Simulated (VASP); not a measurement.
# MoS2 in VASP: single point with PBEsol+D3(BJ)

Aim: the single point of MoS2 with PBEsol+D3(BJ).

All numbers are computed with VASP 6.6.1; they aren't measurements. Logs are shortened: lines on timing, memory, paths and dates and some standing lists are left out, and cuts for length are marked.

## Step 1: The cell of the first run

The cell holds a slab with vacuum, 3 atoms: a = 3.148 Å, b = 3.148 Å, c = 21.320 Å, α = 90.00°, β = 90.00°, γ = 120.00°.

## Step 2: Single point, PBEsol+D3(BJ)

INCAR

```
ALGO     = Normal         # electronic algorithm
DIPOL    = 0.5 0.5 0.431
EDIFF    = 1E-6           # SCF threshold, eV
ENCUT    = 400            # plane-wave cutoff, eV
GGA      = PS             # functional
GGA_COMPAT= F            
IDIPOL   = 3            
ISIF     = 2              # what is computed and relaxed
ISMEAR   = 0              # smearing method
IVDW     = 12             # dispersion correction
LASPH    = T              # aspherical terms in the spheres
LCHARG   = F              # write CHGCAR
LDIPOL   = T            
LREAL    = F              # projectors in reciprocal space
LWAVE    = F              # write WAVECAR
NBANDS   = 20             # bands
NELM     = 120            # most SCF steps
NELMDL   = -8           
PREC     = Accurate       # precision mode
SIGMA    = 0.04           # smearing width, eV
```

KPOINTS

```
k-points
0
Gamma
  12 12 1
```

POSCAR

```
MoS2
1.0
    3.1477925261      0.0000000000      0.0000000000
   -1.5738962631      2.7260682935      0.0000000000
    0.0000000000      0.0000000000     21.3200000000
S Mo
2 1
Direct
    0.6666666667      0.3333333333      0.3577494633
    0.6666666667      0.3333333333      0.5033993876
    0.3333333333      0.6666666667      0.4306157109
```

Potentials or basis: VASP PAW PBE potentials, release 64 (S, Mo_sv).

On the command line:

```sh
$ cat potpaw_PBE.64/S/POTCAR potpaw_PBE.64/Mo_sv/POTCAR > POTCAR
$ mpirun -np 1 vasp_std > vasp.out
```

OUTCAR:

```text
EDIFF = 1E-6
   ENCUT = 400
   GGA = PS
   ISIF = 2
   ISMEAR = 0
   IVDW = 12
   LASPH = T
   LREAL = F
   NELM = 120
   NELMDL = -8
   PREC = Accurate
 IVDW          = 12

 ion  position               nearest neighbor table
   1  0.667  0.333  0.358-   3 2.39   3 2.39   3 2.39
   2  0.667  0.333  0.503-   3 2.39   3 2.39   3 2.39
   3  0.333  0.667  0.431-   2 2.39   2 2.39   2 2.39   1 2.39   1 2.39   1 2.39

  LATTYP: Found a hexagonal cell.
 ALAT       =     3.1477925261
 C/A-ratio  =     6.7730003878

  Lattice vectors:

 A1 = (   3.1477925261,   0.0000000000,   0.0000000000)
 A2 = (  -1.5738962631,   2.7260682935,   0.0000000000)
 A3 = (   0.0000000000,   0.0000000000,  21.3200000000)

Analysis of symmetry for initial positions (statically):
=====================================================================
 Subroutine PRICEL returns:
 Original cell was already a primitive cell.

 Routine SETGRP: Setting up the symmetry group for a
 hexagonal supercell.

 Subroutine GETGRP returns: Found  6 space group operations
 (whereof  6 operations were pure point group operations)
 out of a pool of 24 trial point group operations.

The static configuration has the point symmetry C_3v.

Analysis of symmetry for dynamics (positions and initial velocities):
=====================================================================
 Subroutine PRICEL returns:
 Original cell was already a primitive cell.

 Routine SETGRP: Setting up the symmetry group for a
 hexagonal supercell.

 Subroutine GETGRP returns: Found  6 space group operations
 (whereof  6 operations were pure point group operations)
 out of a pool of 24 trial point group operations.

The dynamic configuration has the point symmetry C_3v.

 Subroutine INISYM returns: Found  6 space group operations
 (whereof  6 operations are pure point group operations),
 and found     1 'primitive' translations

----------------------------------------------------------------------------------------

                                     Primitive cell

  volume of cell :     182.9490

  direct lattice vectors                    reciprocal lattice vectors
     3.147792526  0.000000000  0.000000000     0.317682945  0.183414334  0.000000000
    -1.573896263  2.726068294  0.000000000     0.000000000  0.366828668  0.000000000
     0.000000000  0.000000000 21.320000000     0.000000000  0.000000000  0.046904315

  length of vectors
     3.147792526  3.147792526 21.320000000     0.366828668  0.366828668  0.046904315

  position of ions in fractional coordinates (direct lattice)
     0.666666667  0.333333333  0.357749463
     0.666666667  0.333333333  0.503399388
     0.333333333  0.666666667  0.430615711

  ion indices of the primitive-cell ions
   primitive index   ion index
                 1           1
                 2           2
                 3           3

----------------------------------------------------------------------------------------

 KPOINTS: k-points

Automatic generation of k-mesh.
 Grid dimensions read from file:
 generate k-points for:   12   12    1

 Generating k-lattice:

  Cartesian coordinates                     Fractional coordinates (reciprocal lattice)
     0.026473579  0.015284528  0.000000000     0.083333333 -0.000000000  0.000000000
     0.000000000  0.030569056  0.000000000     0.000000000  0.083333333  0.000000000
     0.000000000  0.000000000  0.046904315     0.000000000  0.000000000  1.000000000

  Length of vectors
     0.030569056  0.030569056  0.046904315

  Shift w.r.t. Gamma in fractional coordinates (k-lattice)
     0.000000000  0.000000000  0.000000000

 Subroutine IBZKPT returns following result:
 ===========================================

 Found     19 irreducible k-points:

 Following reciprocal coordinates:
            Coordinates               Weight
  0.000000  0.000000  0.000000      1.000000
  0.083333 -0.000000  0.000000      6.000000
  0.166667  0.000000  0.000000      6.000000
  0.250000  0.000000  0.000000      6.000000
  0.333333  0.000000  0.000000      6.000000
  0.416667  0.000000  0.000000      6.000000
[... 11 lines left out ...]
  0.333333  0.250000  0.000000     12.000000
  0.333333  0.333333  0.000000      2.000000
   k-points           NKPTS =     19   k-points in BZ     NKDIM =     19   number of bands    NBANDS=     20
   number of dos      NEDOS =    301   number of ions     NIONS =      3
   total plane-waves  NPLWV =  80640
   dimension x,y,z NGX =    24 NGY =   24 NGZ =  140
   dimension x,y,z NGXF=    48 NGYF=   48 NGZF=  280
   ions per type =               2   1
   NGX,Y,Z   is equivalent  to a cutoff of  12.68, 12.68, 10.92 a.u.
   NGXF,Y,Z  is equivalent  to a cutoff of  25.35, 25.35, 21.83 a.u.
 SYSTEM =  unknown system
   PREC   = accura    normal or accurate (medium, high low for compatibility)
   ISTART =      0    job   : 0-new  1-cont  2-samecut
   ICHARG =      2    charge: 1-file 2-atom 10-const
   ISPIN  =      1    spin polarized calculation?
   LNONCOLLINEAR =      F non collinear calculations
   LSORBIT =      F    spin-orbit coupling
   LASPH  =      T    aspherical Exc in radial PAW
   ENCUT  =  400.0 eV  29.40 Ry    5.42 a.u.   5.13  5.13 34.77*2*pi/ulx,y,z
   NELM   =    120;   NELMIN=  2; NELMDL= -8     # of ELM steps
   EDIFF  = 0.1E-05   stopping-criterion for ELM
   LREAL  =      F    real-space projection
   EDIFFG = 0.1E-04   stopping-criterion for IOM
   NSW    =      0    number of steps for IOM
   IBRION =     -1    ionic relax: 0-MD 1-quasi-New 2-CG
   NFREE  =      0    steps in history (QN), initial steepest desc. (CG)
   ISIF   =      2    stress and relaxation
   ISYM   =      2    0-nonsym 1-usesym 2-fastsym
   POTIM  = 0.5000    time-step for ionic-motion
   TEBEG  =    0.0;   TEEND  =   0.0 temperature during run
   PSTRESS=    0.0 pullay stress
   NELECT =      26.0000    total number of electrons
   NUPDOWN=      -1.0000    fix difference up-down
   EMIN   =  10.00;   EMAX   =-10.00  energy-range for DOS
   EFERMI =   0.00;   METHOD = LEGACY
   ISMEAR =     0;   SIGMA  =   0.04  broadening in eV -4-tet -1-fermi 0-gaus
   EFERMI_NEDOS =   21; number of points for ismear=-14 and -15
   IALGO  =     38    algorithm
   IMIX   =      4    mixing-type and parameters
     AMIX     =   0.40;   BMIX     =  1.00
     AMIX_MAG =   1.60;   BMIX_MAG =  1.00
  volume/ion in A,a.u.               =      60.98       411.53
  Fermi-wavevector in a.u.,A,eV,Ry     =   0.854324  1.614438  9.930477  0.729869
  Thomas-Fermi vector in A             =   1.970903
   LORBIT       =      0    0 simple, 1 ext, 2 COOP (PROOUT), +10 PAW based schemes
   GGA     = PS    functional components
   LHFCALC =     F    Hartree Fock is set to
   AEXX    =    0.0000 exact exchange contribution
   IVDW    =    12    specifies the selected vdW correction
   LEPSILON=     F    determine dielectric tensor
   LRPA    =     F    only Hartree local field effects (RPA)
 non-spin polarized calculation
 Gauss-broadening in eV      SIGMA  =   0.04
  energy-cutoff  :      400.00
  volume of cell :      182.95
 maximum number of plane-waves:      3347
 NGX is ok and might be reduce to    24
   NGX = 11   NGY = 11   NGZ = 69

 dipolmoment           0.000000      0.000000     -0.000014 electrons x Angstroem

 number of electron      25.9999999 magnetization

 dipolmoment           0.000000      0.000000      0.000064 electrons x Angstroem

 Free energy of the ion-electron system (eV)
  ---------------------------------------------------
  ext. energy  EPLUGINS =         0.00000000
  ---------------------------------------------------
  free energy    TOTEN  =       -23.42232561 eV

  energy without entropy =      -23.42232561  energy(sigma->0) =      -23.42232561

 E-fermi :  -1.9131     XC(G=0):  -3.6499

 val. band max:       -2.2432699004   @ k =   0.3333   0.3333   0.0000
 cond. band min:      -0.4654584488   @ k =   0.3333   0.3333   0.0000
 fundamental gap:      1.7778114516
 Fermi energy:        -1.9130909782

 k-point     1 :       0.0000    0.0000    0.0000
  band No.  band energies     occupation
      1     -62.9343      2.00000
      2     -37.1457      2.00000
      3     -36.8914      2.00000
      4     -36.8914      2.00000
      5     -16.4477      2.00000
      6     -15.0712      2.00000
[... 12 lines left out ...]
     19       3.4613      0.00000
     20       3.9117      0.00000

 k-point     2 :       0.0833   -0.0000    0.0000
  band No.  band energies     occupation
      1     -62.9314      2.00000
      2     -37.1400      2.00000
      3     -36.9207      2.00000
      4     -36.8981      2.00000
      5     -16.3387      2.00000
      6     -15.0273      2.00000
[... 12 lines left out ...]
     19       3.5999      0.00000
     20       4.1226      0.00000

 k-point     3 :       0.1667    0.0000    0.0000
  band No.  band energies     occupation
      1     -62.9233      2.00000
      2     -37.1241      2.00000
      3     -37.0001      2.00000
      4     -36.9160      2.00000
      5     -16.0285      2.00000
      6     -14.9028      2.00000
[... 12 lines left out ...]
     19       4.0040      0.00000
     20       4.5565      0.00000

 k-point     4 :       0.2500    0.0000    0.0000
  band No.  band energies     occupation
      1     -62.9122      2.00000
      2     -37.1072      2.00000
      3     -37.1024      2.00000
      4     -36.9406      2.00000
      5     -15.5685      2.00000
      6     -14.7197      2.00000
[... 12 lines left out ...]
     19       4.6326      0.00000
     20       5.1968      0.00000

 k-point     5 :       0.3333    0.0000    0.0000
  band No.  band energies     occupation
      1     -62.9012      2.00000
      2     -37.2125      2.00000
      3     -37.0807      2.00000
      4     -36.9651      2.00000
      5     -15.0500      2.00000
      6     -14.5178      2.00000
[... 12 lines left out ...]
     19       5.3057      0.00000
     20       5.7430      0.00000

 k-point     6 :       0.4167    0.0000    0.0000
  band No.  band energies     occupation
      1     -62.8930      2.00000
      2     -37.2884      2.00000
      3     -37.0647      2.00000
      4     -36.9829      2.00000
      5     -14.6155      2.00000
      6     -14.3551      2.00000
[... 12 lines left out ...]
     19       5.5608      0.00000
     20       5.8206      0.00000

 k-point     7 :       0.5000    0.0000    0.0000
  band No.  band energies     occupation
      1     -62.8900      2.00000
      2     -37.3160      2.00000
      3     -37.0589      2.00000
      4     -36.9893      2.00000
      5     -14.4400      2.00000
      6     -14.2917      2.00000
[... 12 lines left out ...]
     19       5.6673      0.00000
     20       6.1214      0.00000
[... 162 lines left out ...]
 k-point    15 :       0.3333    0.1667    0.0000
  band No.  band energies     occupation
      1     -62.8900      2.00000
      2     -37.2632      2.00000
      3     -37.0590      2.00000
      4     -37.0447      2.00000
      5     -14.4629      2.00000
      6     -14.2718      2.00000
[... 12 lines left out ...]
     19       6.4910      0.00000
     20       6.5008      0.00000

 k-point    16 :       0.4167    0.1667    0.0000
  band No.  band energies     occupation
      1     -62.8875      2.00000
      2     -37.2815      2.00000
      3     -37.0562      2.00000
      4     -37.0539      2.00000
      5     -14.3094      2.00000
      6     -14.2106      2.00000
[... 12 lines left out ...]
     19       7.0071      0.00000
     20       7.0271      0.00000

 k-point    17 :       0.2500    0.2500    0.0000
  band No.  band energies     occupation
      1     -62.8900      2.00000
      2     -37.2382      2.00000
      3     -37.0706      2.00000
      4     -37.0590      2.00000
      5     -14.4704      2.00000
      6     -14.2652      2.00000
[... 12 lines left out ...]
     19       6.2216      0.00000
     20       6.5253      0.00000

 k-point    18 :       0.3333    0.2500    0.0000
  band No.  band energies     occupation
      1     -62.8860      2.00000
      2     -37.2433      2.00000
      3     -37.1129      2.00000
      4     -37.0509      2.00000
      5     -14.2340      2.00000
      6     -14.1608      2.00000
[... 12 lines left out ...]
     19       6.0567      0.00000
     20       7.1440      0.00000

 k-point    19 :       0.3333    0.3333    0.0000
  band No.  band energies     occupation
      1     -62.8845      2.00000
      2     -37.2119      2.00000
      3     -37.1623      2.00000
      4     -37.0481      2.00000
      5     -14.1487      2.00000
      6     -14.1165      2.00000
[... 12 lines left out ...]
     19       5.4157      0.00000
     20       7.4376      0.00000

------------------------ aborting loop because EDIFF is reached ----------------------------------------

 vacuum level on the upper side and lower side of the slab       (xc-potential included)        -0.205        -0.206

 Edisp (eV)   -0.73653

 E8    (eV) :    -0.4826

  FORCE on cell =-STRESS in cart. coord.  units (eV):
  Direction    XX          YY          ZZ          XY          YZ          ZX
  --------------------------------------------------------------------------------------
  -------------------------------------------------------------------------------------
  Total      -0.99152    -0.99152    -0.06886     0.00000     0.00000    -0.00000
  in kB      -8.68321    -8.68321    -0.60306     0.00000     0.00000    -0.00000
  external pressure =       -5.99 kB  Pullay stress =        0.00 kB

 VOLUME and BASIS-vectors are now :
 -----------------------------------------------------------------------------
  energy-cutoff  :      400.00
  volume of cell :      182.95
      direct lattice vectors                 reciprocal lattice vectors
     3.147792526  0.000000000  0.000000000     0.317682945  0.183414334  0.000000000
    -1.573896263  2.726068294  0.000000000     0.000000000  0.366828668  0.000000000
     0.000000000  0.000000000 21.320000000     0.000000000  0.000000000  0.046904315

 POSITION                                       TOTAL-FORCE (eV/Angst)
 -----------------------------------------------------------------------------------
      1.57390      0.90869      7.62722         0.000000      0.000000     -0.001756
      1.57390      0.90869     10.73247        -0.000000     -0.000000      0.029544
     -0.00000      1.81738      9.18073        -0.000000      0.000000     -0.027788
 -----------------------------------------------------------------------------------
    total drift:                                0.000000     -0.000000     -0.000031

  FREE ENERGIE OF THE ION-ELECTRON SYSTEM (eV)
  ---------------------------------------------------
  free  energy   TOTEN  =       -24.1588599194 eV

  energy  without entropy=      -24.1588599194  energy(sigma->0) =      -24.15885992

 vacuum level on the upper side and lower side of the slab         3.531         3.529
```

Wall time 81 s (1 thread of Intel Xeon 8481C, shared host); peak memory 0.28 GiB.

Results:

* Free energy: -24.1589 eV
* Largest force: 0.030 eV/Å
* Band gap on the k mesh: 1.78 eV
* Dispersion energy per atom: -0.246 eV

Forces in eV/Å, atoms in the order of the input:
```
S    0.000  0.000 -0.002
S    0.000  0.000  0.030
Mo   0.000  0.000 -0.028
```

Caveat: the PAW data sets were made with another functional, which shifts forces and pressure a little.
